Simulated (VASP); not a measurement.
Wanted: the native input for a VASP 6.6.1 run.

```
Task                   : single point
Functional             : PBE
Potentials or basis    : VASP PAW PBE potentials, release 64 (Al, Ni)
Cutoff                 : 520 eV
k mesh                 : 14 × 14 × 14
Occupations            : gaussian, width 0.15 eV
Spin                   : collinear spin, ferromagnetic start
Starting moments       : [0.0, 0.5, 0.5, 0.5] μB
Fixed moment           : 1.5 μB
Dipole correction      : no
Further INCAR settings : ALGO = Normal; EDIFF = 1e-06; NBANDS = 28
```

The structure of AlNi3 lies in POSCAR:

```
AlNi3
1.0
    0.0000000000      2.9967371934      2.9967371934
    2.9967371934      0.0000000000      2.9967371934
    2.9967371934      2.9967371934      0.0000000000
Al Ni
1 3
Direct
    0.5000000000      0.5000000000      0.5000000000
    0.2500000000      0.2500000000      0.2500000000
    0.0000000000      0.0000000000      0.0000000000
    0.7500000000      0.7500000000      0.7500000000
```

The input as run:

INCAR

```
SYSTEM = AlNi3
ALGO     = Normal         ! electronic algorithm
EDIFF    = 1E-6           ! SCF threshold, eV
ENCUT    = 520            ! plane-wave cutoff, eV
GGA      = PE             ! functional
ISIF     = 2              ! what is computed and relaxed
ISMEAR   = 0              ! smearing method
ISPIN    = 2              ! spin polarisation
LASPH    = .True.         ! aspherical terms in the spheres
LCHARG   = .True.         ! write CHGCAR
LELF     = .True.         ! ELF
LMAXMIX  = 4              ! l up to which the mixer works
LORBIT   = 11             ! projections on sites
LREAL    = .False.        ! projectors in reciprocal space
LVHAR    = .True.       
LWAVE    = .False.        ! write WAVECAR
MAGMOM   = 0 0.5 0.5 0.5  ! initial moments
NBANDS   = 28             ! bands
NELM     = 150            ! most SCF steps
NUPDOWN  = 1.5            ! fixed moment
PREC     = Accurate       ! precision mode
SIGMA    = 0.15           ! smearing width, eV
```

KPOINTS

```
k-points
0
Gamma
  14 14 14
  0 0 0
```

Potentials or basis: VASP PAW PBE potentials, release 64 (Al, Ni).

Command:

```sh
$ cat potpaw_PBE.64/Al/POTCAR potpaw_PBE.64/Ni/POTCAR > POTCAR
$ mpirun -np 1 vasp_std > vasp.out
```

Results of the run:

The pressure is -18.6 GPa. The net moment is 1.50 μB per cell and the site moments are Al +0.01; Ni +0.44, +0.60 (each value once) μB. The valence electrons inside the program's atomic spheres are Al 0.73; Ni 9.14, 9.07 (each value once).

Caveat: the cell stands under tension; the total moment is fixed, so each spin has its own Fermi level and the state may be an excited one.

It took 7.2 min on 1 thread of Oxide Virtual Turin-like Processor, with other jobs on the host, peak memory 0.32 GiB.
